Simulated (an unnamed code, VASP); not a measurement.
**One calculation of PbO2, two programs**

```
Pb O
1.0
    -2.11216    2.11216    5.37402
     2.11216   -2.11216    5.37402
     2.11216    2.11216   -5.37402
Pb O
2 4
Direct
  0.00000 0.00000 0.00000
  0.75000 0.25000 0.50000
  0.95206 0.45206 0.50000
  0.20206 0.20206 0.00000
  0.54794 0.04794 0.50000
  0.79794 0.79794 0.00000
```

Alike in both runs: functional r2SCAN; k mesh 8 × 8 × 8; occupations gaussian, width 0.1 eV; no spin polarisation.

The unnamed code relaxed the structure, and its values are those at the end. VASP's run is a single point on that final structure, the one shown.

|  | VASP | unnamed code |
| --- | --- | --- |
| version | VASP 6.6.1 | unnamed code |
| potentials or method | VASP PAW PBE potentials, release 64 (Pb_d, O) | scalar-relativistic, plane waves, PAW |
| plane-wave cutoff (eV) | 520 | 500 |
| valence electrons in the cell | 52 | 52 |

```tsv
	VASP	unnamed code	unnamed code less VASP
gap on the k mesh at the Fermi level (eV)	0.15	0.17	+0.014
least direct gap on the mesh (eV)	0.54	0.56	+0.021
pressure (GPa)	1.0	0.2	-0.82
rms of the force components (eV/Å)	0.018	0.000	-0.0176
```

VASP's potentials were made for PBE, not for r2SCAN. With one functional, cell and mesh, what is left measures potentials, basis and numerics.

Neither program's run includes spin-orbit coupling.

Cost of the runs:

|  | unnamed code | VASP |
| --- | --- | --- |
| wall time | 44 s | not given |
| run on | 2 threads | 1 core |
| processor | Intel Xeon 6975P-C (Granite Rapids) | Intel Xeon Platinum 8488C (Sapphire Rapids) |
| launch command | `dft run input.yaml --threads 2 --pin off --max-ram 5120MiB --backend cpu --events-out ev --progress --plain --runs-dir out` | `mpirun -np 1 vasp_std > vasp.out` |

Each time is that of a single run on a shared host, so it is rough. The unnamed code's time covers its whole relaxation, of 10 steps. The unnamed code was a development build.
